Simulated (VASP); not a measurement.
# HfC (P1) in VASP: single point with PBE

Aim: the single point of HfC with PBE.

Everything below comes from runs of VASP 6.6.1. Logs are shortened: lines on timing, memory, paths and dates and some standing lists are left out, and cuts for length are marked.

## 1. The cell of the first run

The typed cell holds 2 atoms: a = 3.594 Å, b = 3.589 Å, c = 3.594 Å, α = 60.42°, β = 58.53°, γ = 59.71°.

## 2. Single point, PBE (atoms moved at random and the cell strained at random)

INCAR reads:

```
SYSTEM = HfC
PREC     = Accurate       ! precision mode
ENCUT    = 520            ! plane-wave cutoff, eV
EDIFF    = 1E-6           ! SCF threshold, eV
ISMEAR   = 0              ! smearing method
SIGMA    = 0.05           ! smearing width, eV
LREAL    = .False.        ! projectors in reciprocal space
LASPH    = .True.         ! aspherical terms in the spheres
NELM     = 80             ! most SCF steps
ALGO     = Normal         ! electronic algorithm
ISIF     = 2              ! what is computed and relaxed
LWAVE    = .False.        ! write WAVECAR
LCHARG   = .False.        ! write CHGCAR
GGA      = PE             ! functional
NBANDS   = 14             ! bands
```

KPOINTS reads:

```
regular mesh
0
Gamma
  12 12 12
  0 0 0
```

POSCAR reads:

```
HfC
1.0
    0.0330855966      2.5644724078      2.5174183511
    2.5241145809     -0.0006609961      2.5511649437
    2.5041366666      2.5782410862      0.0193169183
Hf C
1 1
Direct
    0.0239332746      0.0294819279      0.0309627338
    0.2260667254      0.2205180721      0.2190372662
```

Potentials or basis: VASP PAW PBE potentials, release 64 (Hf_pv, C).

Run with:

```sh
cat potpaw_PBE.64/Hf_pv/POTCAR potpaw_PBE.64/C/POTCAR > POTCAR
mpirun -np 1 vasp_std > vasp.out
```

OUTCAR:

```text
SYSTEM = HfC
   PREC = Accurate
   ENCUT = 520
   EDIFF = 1E-6
   ISMEAR = 0
   LREAL = .False.
   LASPH = .True.
   NELM = 80
   ISIF = 2
   GGA = PE

 ion  position               nearest neighbor table
   1  0.024  0.029  0.031-   2 1.71   2 2.37   2 2.41   2 2.42
   2  0.226  0.221  0.219-   1 1.71   1 2.37   1 2.41   1 2.42

  LATTYP: Found a triclinic cell.
 ALAT       =     3.5888156019
 B/A-ratio  =     1.4070284942
 C/A-ratio  =     1.0015052520
 COS(alpha) =     0.0106457011
 COS(beta)  =     0.4937058671
 COS(gamma) =     0.7182147451

  Lattice vectors:

 A1 = (  -2.5241145809,   0.0006609961,  -2.5511649437)
 A2 = (  -0.0530635109,   0.0144296745,  -5.0492663765)
 A3 = (  -2.5041366666,  -2.5782410862,  -0.0193169183)

Analysis of symmetry for initial positions (statically):
=====================================================================
 Subroutine PRICEL returns:
 Original cell was already a primitive cell.

 Routine SETGRP: Setting up the symmetry group for a
 triclinic supercell.

 Subroutine GETGRP returns: Found  1 space group operations
 (whereof  1 operations were pure point group operations)
 out of a pool of  2 trial point group operations.

The static configuration has the point symmetry C_1 .

Analysis of symmetry for dynamics (positions and initial velocities):
=====================================================================
 Subroutine PRICEL returns:
 Original cell was already a primitive cell.

 Routine SETGRP: Setting up the symmetry group for a
 triclinic supercell.

 Subroutine GETGRP returns: Found  1 space group operations
 (whereof  1 operations were pure point group operations)
 out of a pool of  2 trial point group operations.

The dynamic configuration has the point symmetry C_1 .

 Subroutine INISYM returns: Found  1 space group operations
 (whereof  1 operations are pure point group operations),
 and found     1 'primitive' translations

----------------------------------------------------------------------------------------

                                     Primitive cell

  volume of cell :      32.4273

  direct lattice vectors                    reciprocal lattice vectors
     0.033085597  2.564472408  2.517418351    -0.202839025  0.195504984  0.200738949
     2.524114581 -0.000660996  2.551164944     0.198627847 -0.194382873  0.195405660
     2.504136667  2.578241086  0.019316918     0.201806719  0.193350567 -0.199616838

  length of vectors
     3.593745754  3.588815602  3.594217674     0.345921948  0.339736802  0.343449088

  position of ions in fractional coordinates (direct lattice)
     0.023933275  0.029481928  0.030962734
     0.226066725  0.220518072  0.219037266

  ion indices of the primitive-cell ions
   primitive index   ion index
                 1           1
                 2           2

----------------------------------------------------------------------------------------

 KPOINTS: regular mesh

Automatic generation of k-mesh.
 Grid dimensions read from file:
 generate k-points for:   12   12   12

 Generating k-lattice:

  Cartesian coordinates                     Fractional coordinates (reciprocal lattice)
    -0.016903252  0.016292082  0.016728246     0.083333333  0.000000000  0.000000000
     0.016552321 -0.016198573  0.016283805     0.000000000  0.083333333 -0.000000000
     0.016817227  0.016112547 -0.016634736     0.000000000  0.000000000  0.083333333

  Length of vectors
     0.028826829  0.028311400  0.028620757

  Shift w.r.t. Gamma in fractional coordinates (k-lattice)
     0.000000000  0.000000000  0.000000000

 Subroutine IBZKPT returns following result:
 ===========================================

 Found    868 irreducible k-points:

 Following reciprocal coordinates:
            Coordinates               Weight
  0.000000  0.000000  0.000000      1.000000
  0.083333 -0.000000 -0.000000      2.000000
  0.166667 -0.000000  0.000000      2.000000
  0.250000 -0.000000 -0.000000      2.000000
  0.333333 -0.000000 -0.000000      2.000000
  0.416667 -0.000000 -0.000000      2.000000
[... 16 lines left out ...]
  0.250000  0.166667 -0.000000      2.000000
  0.333333  0.166667 -0.000000      2.000000
 [... further k-points ...]
   k-points           NKPTS =    868   k-points in BZ     NKDIM =    868   number of bands    NBANDS=     14
   number of dos      NEDOS =    301   number of ions     NIONS =      2
   total plane-waves  NPLWV =  21952
   dimension x,y,z NGX =    28 NGY =   28 NGZ =   28
   dimension x,y,z NGXF=    56 NGYF=   56 NGZF=   56
   ions per type =               1   1
   NGX,Y,Z   is equivalent  to a cutoff of  12.95, 12.97, 12.95 a.u.
   NGXF,Y,Z  is equivalent  to a cutoff of  25.91, 25.94, 25.90 a.u.
 SYSTEM =  HfC
   PREC   = accura    normal or accurate (medium, high low for compatibility)
   ISTART =      0    job   : 0-new  1-cont  2-samecut
   ICHARG =      2    charge: 1-file 2-atom 10-const
   ISPIN  =      1    spin polarized calculation?
   LNONCOLLINEAR =      F non collinear calculations
   LSORBIT =      F    spin-orbit coupling
   LASPH  =      T    aspherical Exc in radial PAW
   ENCUT  =  520.0 eV  38.22 Ry    6.18 a.u.   6.68  6.67  6.68*2*pi/ulx,y,z
   NELM   =     80;   NELMIN=  2; NELMDL= -5     # of ELM steps
   EDIFF  = 0.1E-05   stopping-criterion for ELM
   LREAL  =      F    real-space projection
   EDIFFG = 0.1E-04   stopping-criterion for IOM
   NSW    =      0    number of steps for IOM
   IBRION =     -1    ionic relax: 0-MD 1-quasi-New 2-CG
   NFREE  =      0    steps in history (QN), initial steepest desc. (CG)
   ISIF   =      2    stress and relaxation
   ISYM   =      2    0-nonsym 1-usesym 2-fastsym
   POTIM  = 0.5000    time-step for ionic-motion
   TEBEG  =    0.0;   TEEND  =   0.0 temperature during run
   PSTRESS=    0.0 pullay stress
   NELECT =      14.0000    total number of electrons
   NUPDOWN=      -1.0000    fix difference up-down
   EMIN   =  10.00;   EMAX   =-10.00  energy-range for DOS
   EFERMI =   0.00;   METHOD = LEGACY
   ISMEAR =     0;   SIGMA  =   0.05  broadening in eV -4-tet -1-fermi 0-gaus
   EFERMI_NEDOS =   21; number of points for ismear=-14 and -15
   IALGO  =     38    algorithm
   IMIX   =      4    mixing-type and parameters
     AMIX     =   0.40;   BMIX     =  1.00
     AMIX_MAG =   1.60;   BMIX_MAG =  1.00
  volume/ion in A,a.u.               =      16.21       109.42
  Fermi-wavevector in a.u.,A,eV,Ry     =   1.237315  2.338187 20.829827  1.530949
  Thomas-Fermi vector in A             =   2.371887
   LORBIT       =      0    0 simple, 1 ext, 2 COOP (PROOUT), +10 PAW based schemes
   GGA     = PE    functional components
   LHFCALC =     F    Hartree Fock is set to
   AEXX    =    0.0000 exact exchange contribution
   IVDW    =     0    specifies the selected vdW correction
   LEPSILON=     F    determine dielectric tensor
   LRPA    =     F    only Hartree local field effects (RPA)
 non-spin polarized calculation
 Gauss-broadening in eV      SIGMA  =   0.05
  energy-cutoff  :      520.00
  volume of cell :       32.43
 maximum number of plane-waves:       894
   NGX = 13   NGY = 13   NGZ = 13

 number of electron      14.0000000 magnetization

 Free energy of the ion-electron system (eV)
  ---------------------------------------------------
  ext. energy  EPLUGINS =         0.00000000
  ---------------------------------------------------
  free energy    TOTEN  =       -17.12463508 eV

  energy without entropy =      -17.12428520  energy(sigma->0) =      -17.12446014

 E-fermi :   3.6000     XC(G=0): -10.6942

 val. band max:        3.5968799216   @ k =   0.5000   0.5000   0.0833
 cond. band min:       3.6001643043   @ k =  -0.4167   0.5000   0.2500
 fundamental gap:      0.0032843827
 Fermi energy:         3.5999914045

 k-point     1 :       0.0000    0.0000    0.0000
  band No.  band energies     occupation
      1     -26.2502      2.00000
      2     -25.9484      2.00000
      3     -25.9244      2.00000
      4      -6.8820      2.00000
      5       1.0044      2.00000
      6       1.3934      2.00000
      7       1.5058      2.00000
      8       6.4566      0.00000
      9       6.6817      0.00000
     10       7.0387      0.00000
     11      11.8679      0.00000
     12      12.4889      0.00000
     13      16.2360      0.00000
     14      16.7712      0.00000

 k-point     2 :       0.0833   -0.0000   -0.0000
  band No.  band energies     occupation
      1     -26.2561      2.00000
      2     -25.9512      2.00000
      3     -25.9428      2.00000
      4      -6.7723      2.00000
      5       1.0568      2.00000
      6       1.3065      2.00000
      7       1.4471      2.00000
      8       6.4343      0.00000
      9       6.6943      0.00000
     10       7.2623      0.00000
     11      12.1210      0.00000
     12      12.2563      0.00000
     13      15.9698      0.00000
     14      16.9705      0.00000

 k-point     3 :       0.1667   -0.0000    0.0000
  band No.  band energies     occupation
      1     -26.2737      2.00000
      2     -25.9916      2.00000
      3     -25.9589      2.00000
      4      -6.4690      2.00000
      5       0.8866      2.00000
      6       1.3506      2.00000
      7       1.3985      2.00000
      8       6.2829      0.00000
      9       6.7914      0.00000
     10       7.9101      0.00000
     11      11.7045      0.00000
     12      12.7765      0.00000
     13      15.1074      0.00000
     14      16.5966      0.00000
[... 324 lines left out ...]
 k-point    23 :       0.2500    0.1667   -0.0000
  band No.  band energies     occupation
      1     -26.3307      2.00000
      2     -26.0285      2.00000
      3     -25.9778      2.00000
      4      -5.9442      2.00000
      5       0.3486      2.00000
      6       1.5466      2.00000
      7       2.0022      2.00000
      8       5.3821      0.00000
      9       7.3062      0.00000
     10       8.5220      0.00000
     11      11.5286      0.00000
     12      12.9270      0.00000
     13      14.1749      0.00000
     14      15.7576      0.00000

 k-point    24 :       0.3333    0.1667   -0.0000
  band No.  band energies     occupation
      1     -26.3606      2.00000
      2     -26.0747      2.00000
      3     -25.9925      2.00000
      4      -5.5416      2.00000
      5       0.2225      2.00000
      6       1.4949      2.00000
      7       2.2240      2.00000
      8       5.3979      0.00000
      9       7.4030      0.00000
     10       8.8423      0.00000
     11      10.8402      0.00000
     12      13.1427      0.00000
     13      13.9160      0.00000
     14      14.6017      0.00000

 [... further k-points ...]

------------------------ aborting loop because EDIFF is reached ----------------------------------------

  FORCE on cell =-STRESS in cart. coord.  units (eV):
  Direction    XX          YY          ZZ          XY          YZ          ZX
  --------------------------------------------------------------------------------------
  -------------------------------------------------------------------------------------
  Total        4.6108947      5.2299048      5.3432499      5.9392904      6.5519943      5.7194208
  in kB      227.8160902    258.4002768    264.0004534    293.4497546    323.7223617    282.5863896
  external PRESSURE =     250.0722735 kB  Pullay stress =       0.0000000 kB

 VOLUME and BASIS-vectors are now :
 -----------------------------------------------------------------------------
  energy-cutoff  :      520.00
  volume of cell :       32.43
      direct lattice vectors                 reciprocal lattice vectors
     0.033085597  2.564472408  2.517418351    -0.202839025  0.195504984  0.200738949
     2.524114581 -0.000660996  2.551164944     0.198627847 -0.194382873  0.195405660
     2.504136667  2.578241086  0.019316918     0.201806719  0.193350567 -0.199616838

 POSITION                                       TOTAL-FORCE (eV/Angst)
 -----------------------------------------------------------------------------------
      0.15274      0.14119      0.13606        -8.176617     -8.338887     -8.293786
      1.11259      1.14433      1.13591         8.176617      8.338887      8.293786
 -----------------------------------------------------------------------------------
    total drift:                               -0.000062     -0.000135      0.000049

  FREE ENERGIE OF THE ION-ELECTRON SYSTEM (eV)
  ---------------------------------------------------
  free  energy   TOTEN  =       -17.1246350831 eV

  energy  without entropy=      -17.1242852020  energy(sigma->0) =      -17.12446014
```

It took 2.7 min on 1 thread of Intel Xeon 6975P-C (Granite Rapids), shared host; peak memory 0.5 GiB.

What came out:

| Quantity | Value |
| --- | --- |
| Free energy | -17.1246 eV |
| Pressure | 25.0 GPa |
| Largest force | 14.324 eV/Å |
| Band gap on the k mesh | zero (bands 7 and 8 overlap by 0.14 eV) |

Forces in eV/Å, atoms in the order of the input:
```
Hf  -8.177 -8.339 -8.294
C    8.177  8.339  8.294
```

Levels at points of the mesh, in eV from the Fermi level:
| k point | band 4 | band 5 | band 6 | band 7 | band 8 | band 9 | band 10 | band 11 |
| --- | --- | --- | --- | --- | --- | --- | --- | --- |
| (0.00, 0.00, 0.00) | -10.48 | -2.60 | -2.21 | -2.09 | 2.86 | 3.08 | 3.44 | 8.27 |
| (0.50, 0.00, 0.00) | -8.82 | -3.04 | -2.66 | -1.40 | 2.49 | 5.05 | 5.32 | 6.11 |
| (0.00, 0.50, 0.00) | -8.98 | -3.08 | -2.46 | -1.48 | 2.50 | 4.97 | 5.32 | 6.09 |
| (0.50, 0.50, 0.00) | -8.04 | -4.10 | -0.78 | 0.02 | 0.27 | 4.83 | 5.26 | 5.62 |
| (0.00, 0.00, 0.50) | -8.93 | -3.04 | -2.61 | -1.46 | 2.57 | 4.97 | 5.34 | 6.16 |
| (0.50, 0.00, 0.50) | -8.05 | -4.12 | -0.75 | -0.07 | 0.37 | 4.91 | 5.29 | 5.53 |
| (0.00, 0.50, 0.50) | -8.15 | -4.03 | -0.71 | 0.09 | 0.12 | 4.85 | 5.36 | 5.62 |
| (0.50, 0.50, 0.50) | -8.01 | -2.60 | -0.90 | -0.54 | 0.65 | 3.90 | 4.05 | 5.03 |

Caveat: the cell differs from its parent crystal (atoms moved at random and the cell strained at random); the cell stands under pressure; spin-orbit coupling is left out, which moves the levels of the heavy elements; forces of over 1 eV/Å act on the atoms, so gaps and moduli don't describe the material at rest.
